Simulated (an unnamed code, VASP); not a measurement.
One calculation of SiC7, two programs

```
CELL_PARAMETERS angstrom
-3.82879 -3.78452 -0.00188
0.01114 3.77527 3.82325
-3.82494 3.77881 -3.83791
ATOMIC_POSITIONS crystal
C 0.52202 0.01661 0.02371
C 0.99959 0.99152 0.00617
C 0.83621 0.17662 0.66850
C 0.67565 0.33746 0.34950
C 0.15895 0.33124 0.33339
C 0.97245 0.48172 0.00874
C 0.84804 0.67443 0.65792
C 0.32302 0.67483 0.62700
C 0.67402 0.83922 0.34281
C 0.16056 0.82919 0.32196
C 0.31756 0.12363 0.93991
C 0.83337 0.16942 0.92251
C 0.69874 0.35218 0.58476
C 0.14919 0.34759 0.57038
C 0.50660 0.50230 0.28564
C 0.99355 0.49756 0.24569
C 0.86097 0.68217 0.90379
C 0.67290 0.84474 0.57742
C 0.15498 0.81819 0.55236
C 0.50881 0.00447 0.25911
C 0.99615 0.99544 0.24820
Si 0.33262 0.16994 0.66724
Si 0.51887 0.48200 0.01486
Si 0.31508 0.68164 0.89944
```

Alike in both runs: task single point; functional PBE; k mesh 5 × 5 × 4; occupations gaussian, width 0.02 eV; no spin polarisation.

```csv
,VASP,unnamed code
version,VASP 6.6.1,unnamed code
potentials or method,"VASP PAW PBE potentials, release 64 (C, Si)","scalar-relativistic, plane waves, PAW"
plane-wave cutoff (eV),520,420
valence electrons in the cell,96,96
```

|  | VASP | unnamed code | unnamed code less VASP |
| --- | --- | --- | --- |
| gap on the k mesh at the Fermi level (eV) | 1.34 | 1.36 | +0.012 |
| least direct gap on the mesh (eV) | 1.41 | 1.43 | +0.014 |
| pressure (GPa) | 0.1 | -0.1 | -0.18 |
| traceless stress, the component that is largest in VASP (GPa) | 0.05 | 0.01 | -0.043 |
| rms of the force components (eV/Å) | 0.014 | 0.006 | -0.0083 |

Atom by atom the forces differ by 0.012 eV/Å (rms over components). The functional is the same, so the differences come from potentials, cutoffs and numerics.

Time and hardware:

|  | VASP | unnamed code |
| --- | --- | --- |
| wall time | not given | 11 s |
| run on | 1 core | 4 threads |
| processor | Intel Xeon Platinum 8259CL (Skylake/Cascade Lake) | Intel Xeon 6975P-C (Granite Rapids) |
| launch command | `mpirun -np 1 vasp_std > vasp.out` | `dft run input.yaml --threads 4 --pin off --max-ram 9216MiB --backend cpu --events-out ev --progress --plain --runs-dir out` |

Each time is that of a single run on a shared host, so it is rough. A time includes anything else that the run computed. The unnamed code was a development build. These times show the scale of the cost.
